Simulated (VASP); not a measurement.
# SnSeO in VASP: notebook

SnSeO is run at these levels: PBE, PBE+D3(BJ); tasks: single point.

Program: VASP 6.6.1. These are calculated values, not measurements. Logs are shortened: lines on timing, memory, paths and dates and some standing lists are left out, and cuts for length are marked.

## 1. The cell of the first run

The cell holds a slab with vacuum, 3 atoms: a = 3.413 Å, b = 3.413 Å, c = 29.709 Å, α = 90.00°, β = 90.00°, γ = 120.00°.

## 2. Single point, PBE

The input, INCAR:

```
SYSTEM = SnSeO
PREC     = Accurate       ! precision mode
ENCUT    = 520            ! plane-wave cutoff, eV
EDIFF    = 1E-6           ! SCF threshold, eV
ISMEAR   = 1              ! smearing method
SIGMA    = 0.001          ! smearing width, eV
LREAL    = .False.        ! projectors in reciprocal space
LASPH    = .True.         ! aspherical terms in the spheres
NELM     = 120            ! most SCF steps
ALGO     = Normal         ! electronic algorithm
ISIF     = 2              ! what is computed and relaxed
LWAVE    = .False.        ! write WAVECAR
LCHARG   = .True.         ! write CHGCAR
LDIPOL   = .True.       
IDIPOL   = 3            
DIPOL    = 0.5 0.5 0.303
GGA      = PE             ! functional
LELF     = .True.         ! ELF
LVHAR    = .True.       
LVACPOTAV= .True.       
NBANDS   = 20             ! bands
GGA_COMPAT= .False.      
NELMDL   = -8
```

The input, KPOINTS:

```
Automatic mesh
0
Gamma
  6 6 1
  0 0 0
```

The input, POSCAR:

```
SnSeO
1.0
    3.4132070511      0.0000000000      0.0000000000
   -1.7066035255      2.9559240146      0.0000000000
    0.0000000000      0.0000000000     29.7091691608
Sn O Se
1 1 1
Direct
    0.3333333333      0.6666666667      0.3123265743
    0.6666666667      0.3333333333      0.3466445678
    0.6666666667      0.3333333333      0.2498391937
```

Potentials or basis: VASP PAW PBE potentials, release 64 (Sn_d, O, Se).

Launch:

```sh
> cat potpaw_PBE.64/Sn_d/POTCAR potpaw_PBE.64/O/POTCAR potpaw_PBE.64/Se/POTCAR > POTCAR
> mpirun -np 1 vasp_std > vasp.out
```

OUTCAR:

```text
SYSTEM = SnSeO
   PREC = Accurate
   ENCUT = 520
   EDIFF = 1E-6
   ISMEAR = 1
   LREAL = .False.
   LASPH = .True.
   NELM = 120
   ISIF = 2
   GGA = PE
   NELMDL = -8

 ion  position               nearest neighbor table
   1  0.333  0.667  0.312-   2 2.22   2 2.22   2 2.22   3 2.71   3 2.71   3 2.71
   2  0.667  0.333  0.347-   1 2.22   1 2.22   1 2.22
   3  0.667  0.333  0.250-   1 2.71   1 2.71   1 2.71

  LATTYP: Found a hexagonal cell.
 ALAT       =     3.4132070511
 C/A-ratio  =     8.7041801789

  Lattice vectors:

 A1 = (   3.4132070511,   0.0000000000,   0.0000000000)
 A2 = (  -1.7066035255,   2.9559240146,   0.0000000000)
 A3 = (   0.0000000000,   0.0000000000,  29.7091691608)

Analysis of symmetry for initial positions (statically):
=====================================================================
 Subroutine PRICEL returns:
 Original cell was already a primitive cell.

 Routine SETGRP: Setting up the symmetry group for a
 hexagonal supercell.

 Subroutine GETGRP returns: Found  6 space group operations
 (whereof  6 operations were pure point group operations)
 out of a pool of 24 trial point group operations.

The static configuration has the point symmetry C_3v.

Analysis of symmetry for dynamics (positions and initial velocities):
=====================================================================
 Subroutine PRICEL returns:
 Original cell was already a primitive cell.

 Routine SETGRP: Setting up the symmetry group for a
 hexagonal supercell.

 Subroutine GETGRP returns: Found  6 space group operations
 (whereof  6 operations were pure point group operations)
 out of a pool of 24 trial point group operations.

The dynamic configuration has the point symmetry C_3v.

 Subroutine INISYM returns: Found  6 space group operations
 (whereof  6 operations are pure point group operations),
 and found     1 'primitive' translations

----------------------------------------------------------------------------------------

                                     Primitive cell

  volume of cell :     299.7412

  direct lattice vectors                    reciprocal lattice vectors
     3.413207051  0.000000000  0.000000000     0.292979589  0.169151845  0.000000000
    -1.706603526  2.955924015  0.000000000     0.000000000  0.338303689  0.000000000
     0.000000000  0.000000000 29.709169161     0.000000000  0.000000000  0.033659642
[... 69 lines left out ...]
   LREAL  =      F    real-space projection
   EDIFFG = 0.1E-04   stopping-criterion for IOM
   NSW    =      0    number of steps for IOM
   IBRION =     -1    ionic relax: 0-MD 1-quasi-New 2-CG
   NFREE  =      0    steps in history (QN), initial steepest desc. (CG)
   ISIF   =      2    stress and relaxation
   ISYM   =      2    0-nonsym 1-usesym 2-fastsym
   POTIM  = 0.5000    time-step for ionic-motion
   TEBEG  =    0.0;   TEEND  =   0.0 temperature during run
   PSTRESS=    0.0 pullay stress
   NELECT =      26.0000    total number of electrons
   NUPDOWN=      -1.0000    fix difference up-down
   EMIN   =  10.00;   EMAX   =-10.00  energy-range for DOS
   EFERMI =   0.00;   METHOD = LEGACY
   ISMEAR =     1;   SIGMA  =   0.00  broadening in eV -4-tet -1-fermi 0-gaus
   EFERMI_NEDOS =   21; number of points for ismear=-14 and -15
   IALGO  =     38    algorithm
   IMIX   =      4    mixing-type and parameters
     AMIX     =   0.40;   BMIX     =  1.00
     AMIX_MAG =   1.60;   BMIX_MAG =  1.00
  volume/ion in A,a.u.               =      99.91       674.25
  Fermi-wavevector in a.u.,A,eV,Ry     =   0.724687  1.369460  7.145389  0.525171
  Thomas-Fermi vector in A             =   1.815219
   LORBIT       =      0    0 simple, 1 ext, 2 COOP (PROOUT), +10 PAW based schemes
   GGA     = PE    functional components
   LHFCALC =     F    Hartree Fock is set to
   AEXX    =    0.0000 exact exchange contribution
   IVDW    =     0    specifies the selected vdW correction
   LEPSILON=     F    determine dielectric tensor
   LRPA    =     F    only Hartree local field effects (RPA)
 non-spin polarized calculation
 Methfessel and Paxton  Order N= 1 SIGMA  =   0.00
  energy-cutoff  :      520.00
  volume of cell :      299.74
 maximum number of plane-waves:      8107
 NGX is ok and might be reduce to    28
   NGX = 13   NGY = 13   NGZ =111

 dipolmoment           0.000000      0.000000     -0.002722 electrons x Angstroem

 number of electron      26.0000005 magnetization

 dipolmoment           0.000000      0.000000      0.040947 electrons x Angstroem

 Free energy of the ion-electron system (eV)
  ---------------------------------------------------
  ext. energy  EPLUGINS =         0.00000000
  ---------------------------------------------------
  free energy    TOTEN  =       -13.39423418 eV

  energy without entropy =      -13.39419073  energy(sigma->0) =      -13.39421970

 E-fermi :  -3.2686     XC(G=0):  -2.2745

 val. band max:       -3.2692408280   @ k =   0.1667   0.0000   0.0000
 cond. band min:      -3.2683272748   @ k =   0.1667   0.0000   0.0000
 fundamental gap:      0.0009135532
 Fermi energy:        -3.2686424626

 k-point     1 :       0.0000    0.0000    0.0000
  band No.  band energies     occupation
      1     -25.6684      2.00000
      2     -25.6684      2.00000
      3     -25.6449      2.00000
      4     -25.5343      2.00000
      5     -25.5343      2.00000
      6     -22.4105      2.00000
[... 150 lines left out ...]
     19       6.0188      0.00000
     20       6.2982      0.00000

------------------------ aborting loop because EDIFF is reached ----------------------------------------

  FORCE on cell =-STRESS in cart. coord.  units (eV):
  Direction    XX          YY          ZZ          XY          YZ          ZX
  --------------------------------------------------------------------------------------
  -------------------------------------------------------------------------------------
  Total        1.0764736      1.0764736      1.0467140      0.0000000     -0.0000000     -0.0000000
  in kB        5.7539693      5.7539693      5.5948987      0.0000000     -0.0000000     -0.0000000
  external PRESSURE =       5.7009458 kB  Pullay stress =       0.0000000 kB

 VOLUME and BASIS-vectors are now :
 -----------------------------------------------------------------------------
  energy-cutoff  :      520.00
  volume of cell :      299.74
      direct lattice vectors                 reciprocal lattice vectors
     3.413207051  0.000000000  0.000000000     0.292979589  0.169151845  0.000000000
    -1.706603526  2.955924015  0.000000000     0.000000000  0.338303689  0.000000000
     0.000000000  0.000000000 29.709169161     0.000000000  0.000000000  0.033659642

 POSITION                                       TOTAL-FORCE (eV/Angst)
 -----------------------------------------------------------------------------------
     -0.00000      1.97062      9.27896         0.000000     -0.000000      0.030924
      1.70660      0.98531     10.29852        -0.000000      0.000000      0.409284
      1.70660      0.98531      7.42251        -0.000000      0.000000     -0.440208
 -----------------------------------------------------------------------------------
    total drift:                               -0.000000     -0.000000      0.002034

  FREE ENERGIE OF THE ION-ELECTRON SYSTEM (eV)
  ---------------------------------------------------
  free  energy   TOTEN  =       -13.3942341766 eV

  energy  without entropy=      -13.3941907337  energy(sigma->0) =      -13.39421970

 vacuum level on the upper side and lower side of the slab         2.520         1.785
```

stdout:

```text
POSCAR found type information on POSCAR SnO Se
 POSCAR found :  3 types and       3 ions
 scaLAPACK will be used
 LDA part: xc-table for (Slater+PW92), standard interpolation
 POSCAR, INCAR and KPOINTS ok, starting setup
 FFT: planning ... GRIDC
 FFT: planning ... GRID_SOFT
 FFT: planning ... GRID
 WAVECAR not read
 entering main loop
 -----------------------------------------------------------------------------
|                                                                             |
|           W    W    AA    RRRRR   N    N  II  N    N   GGGG   !!!           |
|           W    W   A  A   R    R  NN   N  II  NN   N  G    G  !!!           |
|           W    W  A    A  R    R  N N  N  II  N N  N  G       !!!           |
|           W WW W  AAAAAA  RRRRR   N  N N  II  N  N N  G  GGG   !            |
|           WW  WW  A    A  R   R   N   NN  II  N   NN  G    G                |
|           W    W  A    A  R    R  N    N  II  N    N   GGGG   !!!           |
|                                                                             |
|     Did not find any points to average over, which means that no vacuum     |
|     field-free region was found. Please increase the size of  your cell     |
|     in the dimension of the dipole correction to obtain accurate            |
|     workfunction values.                                                    |
|                                                                             |
 -----------------------------------------------------------------------------
```

It took 2.1 min on 1 thread of Intel Xeon 6975P-C (Granite Rapids), shared host; peak memory 0.43 GiB.

Results:

- Free energy: -13.3942 eV
- Largest force: 0.440 eV/Å
- Band gap on the k mesh: zero (bands 13 and 14 overlap by 0.45 eV)

Forces on the atoms (eV/Å):
```
Sn   0.000  0.000  0.031
O    0.000  0.000  0.409
Se   0.000  0.000 -0.440
```

Levels at points of the mesh, in eV from the Fermi level:
```
           k point  band 10  band 11  band 12  band 13  band 14  band 15  band 16  band 17
(0.00, 0.00, 0.00)    -3.61    -2.44    -1.11     0.45     0.45     3.82     4.85     5.33
(0.50, 0.00, 0.00)    -4.76    -4.46    -1.46    -0.91     0.41     1.95     4.72     6.42
```

Caveat: spin-orbit coupling is left out, which moves the levels of the heavy elements.

(Part 1 of 2 ends here.)

The gap in the log of VASP goes by the Fermi energy; the results here count the filled bands.